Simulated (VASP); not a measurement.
# BaTiO3 (Amm2) in VASP: single point with r2SCAN+U

Aim: the single point of BaTiO3 with r2SCAN+U.

Program: VASP 6.6.1. These are calculated values, not measurements. Logs are shortened: lines on timing, memory, paths and dates and some standing lists are left out, and cuts for length are marked.

## Step 1: The cell of the first run

The structure is orthorhombic, space group Amm2 (No. 38). The conventional cell has a = 3.972 Å, b = 5.659 Å, c = 5.679 Å, α = 90.00°, β = 90.00°, γ = 90.00°. Within 3.7 Å of Ba (site symmetry mm2) lie 12 O at 2.78 to 2.90 Å and 8 Ti at 3.39 to 3.54 Å. Within 2.5 Å of Ti (site symmetry mm2) lie 6 O at 1.91 to 2.10 Å. O (site symmetry mm2) has 2 Ti at 1.99 Å within 2.6 Å. Within 2.5 Å of O (site symmetry m) lie 2 Ti at 1.91 to 2.10 Å. O (site symmetry m) has 2 Ti at 1.91 to 2.10 Å within 2.5 Å.

## Step 2: Single point, r2SCAN+U

The input, POSCAR:

```
BaTiO3
1.0
    3.9720025500     -2.8295581600     -2.8395809200
    0.0000000000      2.8295581600     -2.8395809200
    3.9720025500      2.8295581600      2.8395809200
Ba Ti O
2 2 6
Direct
    0.0000000000      0.0000000000      0.0000000000
    0.5000000000      0.0000000000      0.5000000000
    0.9915000000      0.4830000000      0.5085000000
    0.4915000000      0.4830000000      0.0085000000
    0.7555000000      0.5110000000      0.2445000000
    0.2555000000      0.5110000000      0.7445000000
    0.9977350000      0.0076700000      0.5022650000
    0.4977350000      0.0076700000      0.0022650000
    0.7538350000      0.4954700000      0.7461650000
    0.2538350000      0.4954700000      0.2461650000
```

The input, INCAR.step1:

```
PREC = Accurate ; ENCUT = 660
ISMEAR = -5 ; SIGMA = 0.1
LREAL = F ; LASPH = T
NELM = 200 ; LMAXMIX = 4
LDAU = T ; LDAUTYPE = 2
LDAUL = -1 2 -1 ; LDAUU = 0 6.42 0
LDAUJ = 0 0 0 ; NBANDS = 51
GGA = PE ; ALGO = Normal
EDIFF = 1E-5 ; LWAVE = T
LCHARG = F ; GGA_COMPAT = F
KPAR = 4
```

The input, INCAR.step2:

```
PREC = Accurate ; ENCUT = 660
EDIFF = 1E-6 ; ISMEAR = -5
SIGMA = 0.1 ; LREAL = F
LASPH = T ; NELM = 200
ALGO = Normal ; ISIF = 2
LWAVE = F ; LCHARG = F
LMAXMIX = 4 ; LDAU = T
LDAUTYPE = 2 ; LDAUL = -1 2 -1
LDAUU = 0 6.42 0 ; LDAUJ = 0 0 0
LDAUPRINT = 1 ; METAGGA = R2SCAN
LMIXTAU = T ; NBANDS = 51
ISTART = 1 ; GGA_COMPAT = F
KPAR = 4
```

The input, KPOINTS:

```
regular mesh
0
Gamma
  5 6 5
```

Potentials or basis: VASP PAW PBE potentials, release 64 (Ba_sv, Ti_sv, O).

Started as:

```console
$ cat potpaw_PBE.64/Ba_sv/POTCAR potpaw_PBE.64/Ti_sv/POTCAR potpaw_PBE.64/O/POTCAR > POTCAR
$ cp INCAR.step1 INCAR
$ mpirun -np 4 vasp_std > vasp.out
$ cp INCAR.step2 INCAR
$ mpirun -np 4 vasp_std > vasp.out
```

OUTCAR:

```text
PREC = Accurate
   ENCUT = 660
   EDIFF = 1E-6
   ISMEAR = -5
   LREAL = F
   LASPH = T
   NELM = 200
   ISIF = 2
   METAGGA = R2SCAN
   ISTART = 1

 ion  position               nearest neighbor table
   1  0.000  0.000  0.000-   5 2.78   7 2.81   8 2.81   9 2.81  10 2.81   6 2.83   5 2.83   7 2.83
                             8 2.83  10 2.83   9 2.83   6 2.90   4 3.39   3 3.39   4 3.46   3 3.46
   2  0.500  0.000  0.500-   6 2.78   7 2.81   8 2.81   9 2.81  10 2.81   5 2.83   6 2.83   8 2.83
                             7 2.83  10 2.83   9 2.83   5 2.90   4 3.39   3 3.39   3 3.46   4 3.46
   3  0.992  0.483  0.508-   7 1.91   9 1.91   5 1.99   6 1.99   7 2.10  10 2.10   2 3.39   1 3.39
                             2 3.46   1 3.46   1 3.46   2 3.46   2 3.54   1 3.54
   4  0.492  0.483  0.008-   8 1.91  10 1.91   5 1.99   6 1.99   8 2.10   9 2.10   2 3.39   1 3.39
                             1 3.46   2 3.46   2 3.46   1 3.46   1 3.54   2 3.54
   5  0.755  0.511  0.245-   3 1.99   4 1.99   1 2.78   2 2.83   1 2.83   2 2.90
   6  0.255  0.511  0.745-   3 1.99   4 1.99   2 2.78   1 2.83   2 2.83   1 2.90
   7  0.998  0.008  0.502-   3 1.91   3 2.10   1 2.81   2 2.81   1 2.83   2 2.83
   8  0.498  0.008  0.002-   4 1.91   4 2.10   1 2.81   2 2.81   2 2.83   1 2.83
   9  0.754  0.495  0.746-   3 1.91   4 2.10   1 2.81   2 2.81   1 2.83   2 2.83
  10  0.254  0.495  0.246-   4 1.91   3 2.10   1 2.81   2 2.81   1 2.83   2 2.83

  LATTYP: Found a base centered monoclinic cell.
 ALAT       =     8.0173859037
 B/A-ratio  =     0.9908472906
 C/A-ratio  =     0.5000000000
 COS(beta)  =    -0.0035358909

  Lattice vectors:

 A1 = (  -3.9720025500,   2.8295581600,   2.8395809200)
 A2 = (   3.9720025500,   2.8295581600,   2.8395809200)
 A3 = (   0.0000000000,   2.8295581600,  -2.8395809200)

Analysis of symmetry for initial positions (statically):
=====================================================================
 Subroutine PRICEL returns following result:

  LATTYP: Found a base centered orthorhombic cell.
 ALAT       =     5.6591163200
 B/A-ratio  =     1.0035421643
 C/A-ratio  =     0.7018768171

  Lattice vectors:

 A1 = (   0.0000000000,   2.8295581600,  -2.8395809200)
 A2 = (   0.0000000000,   2.8295581600,   2.8395809200)
 A3 = (   3.9720025500,   0.0000000000,   0.0000000000)

   2 primitive cells build up your supercell.

 Routine SETGRP: Setting up the symmetry group for a
 base centered monoclinic supercell.

 Subroutine GETGRP returns: Found  2 space group operations
 (whereof  2 operations were pure point group operations)
 out of a pool of  4 trial point group operations.

The static configuration has the point symmetry C_1h.

Analysis of symmetry for dynamics (positions and initial velocities):
=====================================================================
 Subroutine PRICEL returns following result:

  LATTYP: Found a base centered orthorhombic cell.
 ALAT       =     5.6591163200
 B/A-ratio  =     1.0035421643
 C/A-ratio  =     0.7018768171

  Lattice vectors:

 A1 = (   0.0000000000,   2.8295581600,  -2.8395809200)
 A2 = (   0.0000000000,   2.8295581600,   2.8395809200)
 A3 = (   3.9720025500,   0.0000000000,   0.0000000000)

   2 primitive cells build up your supercell.

 Routine SETGRP: Setting up the symmetry group for a
 base centered monoclinic supercell.

 Subroutine GETGRP returns: Found  2 space group operations
 (whereof  2 operations were pure point group operations)
 out of a pool of  4 trial point group operations.

The dynamic configuration has the point symmetry C_1h.
[... 144 lines left out ...]
  energy-cutoff  :      660.00
  volume of cell :      127.66
 maximum number of plane-waves:      4953
   NGX = 23   NGY = 17   NGZ = 23

atom =   3  type =  2  l = 2

 onsite density matrix

spin component  1

  0.0875 -0.0000  0.0000 -0.0000 -0.0000
 -0.0000  0.2348  0.0000  0.0000 -0.0000
  0.0000  0.0000  0.1215  0.0000 -0.0595
 -0.0000  0.0000  0.0000  0.0885  0.0000
 -0.0000 -0.0000 -0.0595  0.0000  0.1976

spin component  2

  0.0875 -0.0000  0.0000 -0.0000 -0.0000
 -0.0000  0.2348  0.0000  0.0000 -0.0000
  0.0000  0.0000  0.1215  0.0000 -0.0595
 -0.0000  0.0000  0.0000  0.0885  0.0000
 -0.0000 -0.0000 -0.0595  0.0000  0.1976

 occupancies and eigenvectors

  o =  0.0875  v =  1.0000  0.0000 -0.0000  0.0050 -0.0000  0.0000  0.0000  0.0000  0.0000  0.0000      0.0000  0.0000  0.0000  0.0000  0.0000  0.0000  0.0000  0.0000  0.0000  0.0000
  o =  0.0875  v =  0.0000  0.0000  0.0000  0.0000  0.0000  1.0000  0.0000 -0.0000  0.0050 -0.0000      0.0000  0.0000  0.0000  0.0000  0.0000  0.0000  0.0000  0.0000  0.0000  0.0000
  o =  0.0885  v =  0.0050 -0.0000  0.0000 -1.0000  0.0000  0.0000  0.0000  0.0000  0.0000  0.0000      0.0000  0.0000  0.0000  0.0000  0.0000  0.0000  0.0000  0.0000  0.0000  0.0000
  o =  0.0885  v =  0.0000  0.0000  0.0000  0.0000  0.0000  0.0050 -0.0000  0.0000 -1.0000  0.0000      0.0000  0.0000  0.0000  0.0000  0.0000  0.0000  0.0000  0.0000  0.0000  0.0000
  o =  0.0889  v =  0.0000 -0.0000  0.8772  0.0000  0.4801  0.0000  0.0000  0.0000  0.0000  0.0000      0.0000  0.0000  0.0000  0.0000  0.0000  0.0000  0.0000  0.0000  0.0000  0.0000
  o =  0.0889  v =  0.0000  0.0000  0.0000  0.0000  0.0000  0.0000 -0.0000  0.8772  0.0000  0.4801      0.0000  0.0000  0.0000  0.0000  0.0000  0.0000  0.0000  0.0000  0.0000  0.0000
  o =  0.2301  v =  0.0000 -0.0046  0.4801  0.0000 -0.8772  0.0000  0.0000  0.0000  0.0000  0.0000      0.0000  0.0000  0.0000  0.0000  0.0000  0.0000  0.0000  0.0000  0.0000  0.0000
  o =  0.2301  v =  0.0000  0.0000  0.0000  0.0000  0.0000  0.0000 -0.0046  0.4801  0.0000 -0.8772      0.0000  0.0000  0.0000  0.0000  0.0000  0.0000  0.0000  0.0000  0.0000  0.0000
  o =  0.2348  v =  0.0000  0.0000  0.0000  0.0000  0.0000 -0.0000  1.0000  0.0022 -0.0000 -0.0040      0.0000  0.0000  0.0000  0.0000  0.0000  0.0000  0.0000  0.0000  0.0000  0.0000
  o =  0.2348  v = -0.0000  1.0000  0.0022 -0.0000 -0.0040  0.0000  0.0000  0.0000  0.0000  0.0000      0.0000  0.0000  0.0000  0.0000  0.0000  0.0000  0.0000  0.0000  0.0000  0.0000

atom =   4  type =  2  l = 2

 onsite density matrix

spin component  1

  0.0875 -0.0000  0.0000 -0.0000 -0.0000
 -0.0000  0.2348  0.0000  0.0000 -0.0000
  0.0000  0.0000  0.1215  0.0000 -0.0595
 -0.0000  0.0000  0.0000  0.0885  0.0000
 -0.0000 -0.0000 -0.0595  0.0000  0.1976

spin component  2

  0.0875 -0.0000  0.0000 -0.0000 -0.0000
 -0.0000  0.2348  0.0000  0.0000 -0.0000
  0.0000  0.0000  0.1215  0.0000 -0.0595
 -0.0000  0.0000  0.0000  0.0885  0.0000
 -0.0000 -0.0000 -0.0595  0.0000  0.1976

 occupancies and eigenvectors

  o =  0.0875  v =  1.0000  0.0000 -0.0000  0.0050 -0.0000  0.0000  0.0000  0.0000  0.0000  0.0000      0.0000  0.0000  0.0000  0.0000  0.0000  0.0000  0.0000  0.0000  0.0000  0.0000
  o =  0.0875  v =  0.0000  0.0000  0.0000  0.0000  0.0000  1.0000  0.0000 -0.0000  0.0050 -0.0000      0.0000  0.0000  0.0000  0.0000  0.0000  0.0000  0.0000  0.0000  0.0000  0.0000
  o =  0.0885  v =  0.0050 -0.0000  0.0000 -1.0000  0.0000  0.0000  0.0000  0.0000  0.0000  0.0000      0.0000  0.0000  0.0000  0.0000  0.0000  0.0000  0.0000  0.0000  0.0000  0.0000
  o =  0.0885  v =  0.0000  0.0000  0.0000  0.0000  0.0000  0.0050 -0.0000  0.0000 -1.0000  0.0000      0.0000  0.0000  0.0000  0.0000  0.0000  0.0000  0.0000  0.0000  0.0000  0.0000
  o =  0.0889  v =  0.0000 -0.0000  0.8772  0.0000  0.4801  0.0000  0.0000  0.0000  0.0000  0.0000      0.0000  0.0000  0.0000  0.0000  0.0000  0.0000  0.0000  0.0000  0.0000  0.0000
  o =  0.0889  v =  0.0000  0.0000  0.0000  0.0000  0.0000  0.0000 -0.0000  0.8772  0.0000  0.4801      0.0000  0.0000  0.0000  0.0000  0.0000  0.0000  0.0000  0.0000  0.0000  0.0000
  o =  0.2301  v =  0.0000 -0.0046  0.4801  0.0000 -0.8772  0.0000  0.0000  0.0000  0.0000  0.0000      0.0000  0.0000  0.0000  0.0000  0.0000  0.0000  0.0000  0.0000  0.0000  0.0000
  o =  0.2301  v =  0.0000  0.0000  0.0000  0.0000  0.0000  0.0000 -0.0046  0.4801  0.0000 -0.8772      0.0000  0.0000  0.0000  0.0000  0.0000  0.0000  0.0000  0.0000  0.0000  0.0000
  o =  0.2348  v =  0.0000  0.0000  0.0000  0.0000  0.0000 -0.0000  1.0000  0.0022 -0.0000 -0.0040      0.0000  0.0000  0.0000  0.0000  0.0000  0.0000  0.0000  0.0000  0.0000  0.0000
  o =  0.2348  v = -0.0000  1.0000  0.0022 -0.0000 -0.0040  0.0000  0.0000  0.0000  0.0000  0.0000      0.0000  0.0000  0.0000  0.0000  0.0000  0.0000  0.0000  0.0000  0.0000  0.0000

 number of electron      79.9999990 magnetization

 Free energy of the ion-electron system (eV)
  ---------------------------------------------------
  ext. energy  EPLUGINS =         0.00000000
  ---------------------------------------------------
  free energy    TOTEN  =      -140.25039885 eV

  energy without entropy =     -140.25039885  energy(sigma->0) =     -140.25039885

 E-fermi :   3.8784     XC(G=0): -11.9458

 val. band max:        3.7753434177   @ k =   0.0000   0.5000   0.0000
 cond. band min:       6.9676902913   @ k =   0.0000   0.0000   0.0000
 fundamental gap:      3.1923468736
 Fermi energy:         3.8783794770

 k-point     1 :       0.0000    0.0000    0.0000
  band No.  band energies     occupation
      1     -56.6534      2.00000
      2     -56.6514      2.00000
      3     -31.7973      2.00000
      4     -31.7797      2.00000
      5     -31.7552      2.00000
      6     -31.7534      2.00000
[... 1285 lines left out ...]
     50      10.3891      0.00000
     51      10.6714      0.00000

 [... further k-points ...]
[... 5 lines left out ...]
  --------------------------------------------------------------------------------------
  -------------------------------------------------------------------------------------
  Total        6.5404679      6.9638477      6.2668693      0.0000000      0.0038067      0.0000000
  in kB       82.0874977     87.4012134     78.6536416      0.0000000      0.0477766      0.0000000
  external PRESSURE =      82.7141176 kB  Pullay stress =       0.0000000 kB

 VOLUME and BASIS-vectors are now :
 -----------------------------------------------------------------------------
  energy-cutoff  :      660.00
  volume of cell :      127.66
      direct lattice vectors                 reciprocal lattice vectors
     3.972002550 -2.829558160 -2.839580920     0.125881087 -0.088353017 -0.088041161
     0.000000000  2.829558160 -2.839580920     0.000000000  0.176706034 -0.176082321
     3.972002550  2.829558160  2.839580920     0.125881087  0.088353017  0.088041161

 POSITION                                       TOTAL-FORCE (eV/Angst)
 -----------------------------------------------------------------------------------
      0.00000      0.00000      0.00000         0.000000     -0.000807      0.309029
      3.97200      0.00000      0.00000         0.000000     -0.000807      0.309029
      5.95800     -0.00000     -2.74304         0.000000      0.001899     -1.259212
      1.98600     -0.00000     -2.74304         0.000000      0.001899     -1.259212
      3.97200      0.00000     -2.90205         0.000000     -0.000617      0.281713
      3.97200      2.82956     -0.06247         0.000000     -0.000617      0.281713
      5.95800     -1.38026     -1.42871         0.000000     -0.528260      0.333062
      1.98600     -1.38026     -1.42871         0.000000     -0.528260      0.333062
      5.95800      1.38026     -1.42871         0.000000      0.527785      0.335407
      1.98600      1.38026     -1.42871         0.000000      0.527785      0.335407
 -----------------------------------------------------------------------------------
    total drift:                                0.000001      0.007070     -0.007673

  FREE ENERGIE OF THE ION-ELECTRON SYSTEM (eV)
  ---------------------------------------------------
  free  energy   TOTEN  =      -140.2503988527 eV

  energy  without entropy=     -140.2503988527  energy(sigma->0) =     -140.25039885
```

It took 4.7 min on 4 MPI ranks of Intel Xeon 6975P-C (Granite Rapids), shared host; peak memory 0.56 GiB.

What came out:

| Quantity | Value |
| --- | --- |
| Free energy | -140.2504 eV |
| Pressure | 8.3 GPa |
| Largest force | 1.259 eV/Å |
| Band gap on the k mesh | 3.19 eV |

Forces in eV/Å, atoms in the order of the input:
```
Ba   0.000 -0.001  0.309
Ba   0.000 -0.001  0.309
Ti   0.000  0.002 -1.259
Ti   0.000  0.002 -1.259
O    0.000 -0.001  0.282
O    0.000 -0.001  0.282
O    0.000 -0.528  0.333
O    0.000 -0.528  0.333
O    0.000  0.528  0.335
O    0.000  0.528  0.335
```

Eigenvalues of the final occupation matrices:
| site | spin | trace | eigenvalues |
| --- | --- | --- | --- |
| site 3 d | 1 | 0.73 | 0.09 0.09 0.09 0.23 0.23 |
| site 3 d | 2 | 0.73 | 0.09 0.09 0.09 0.23 0.23 |
| site 4 d | 1 | 0.73 | 0.09 0.09 0.09 0.23 0.23 |
| site 4 d | 2 | 0.73 | 0.09 0.09 0.09 0.23 0.23 |

Caveat: the cell stands under pressure; the PAW data sets were made with another functional, which shifts forces and pressure a little; spin-orbit coupling is left out, which moves the levels of the heavy elements. A k mesh can miss the band edges.
